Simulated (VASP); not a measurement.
Write the native input for VASP 6.6.1 that does the following.

```
Task                   : relaxation of shape and atoms at fixed volume
Functional             : PBE
Potentials or basis    : VASP PAW PBE potentials, release 64 (V_sv, N)
Cutoff                 : 600 eV
k mesh                 : 12 × 12 × 12
Occupations            : gaussian, width 0.1 eV
Spin                   : no spin polarisation
Dipole correction      : no
Further INCAR settings : ALGO = Fast; EDIFF = 1e-06; IBRION = 2; EDIFFG = -0.01; NSW = 50; ISIF = 4
```

The structure of VN2 lies in POSCAR:

```
VN2
1.0
   -2.1746706634      2.1746706634      2.5088391203
    2.1746706634     -2.1746706634      2.5088391203
    2.1746706634      2.1746706634     -2.5088391203
V N
2 4
Direct
    0.2500000000      0.2500000000      0.0000000000
    0.7500000000      0.7500000000      0.0000000000
    0.1135731475      0.6135731475      0.7271462950
    0.6135731475      0.8864268525      0.5000000000
    0.8864268525      0.3864268525      0.2728537050
    0.3864268525      0.1135731475      0.5000000000
```

These files were run (other wordings do the same):

INCAR

```
PREC = Accurate ; ENCUT = 600
EDIFF = 1E-6 ; ISMEAR = 0
SIGMA = 0.1 ; LREAL = F
LASPH = T ; NELM = 80
ALGO = Fast ; ISIF = 4
LWAVE = F ; LCHARG = F
GGA = PE ; IBRION = 2
NSW = 50 ; EDIFFG = -0.01
```

KPOINTS

```
Automatic mesh
0
Gamma
  12 12 12
```

Potentials or basis: VASP PAW PBE potentials, release 64 (V_sv, N).

Launch:

```sh
$ cat potpaw_PBE.64/V_sv/POTCAR potpaw_PBE.64/N/POTCAR > POTCAR
$ mpirun -np 1 vasp_std > vasp.out
```

It gave:

```
Energy gained by relaxing : 0.3 meV/atom
Ionic steps               : 5
Pressure after relaxing   : -8.2 GPa
Band gap on the k mesh    : zero (bands 23 and 24 overlap by 0.34 eV)
```

Caveat: the run has no spin polarisation.

Run time: 16 min on 1 thread of Oxide Virtual Turin-like Processor, on a shared host, peak memory 0.31 GiB.
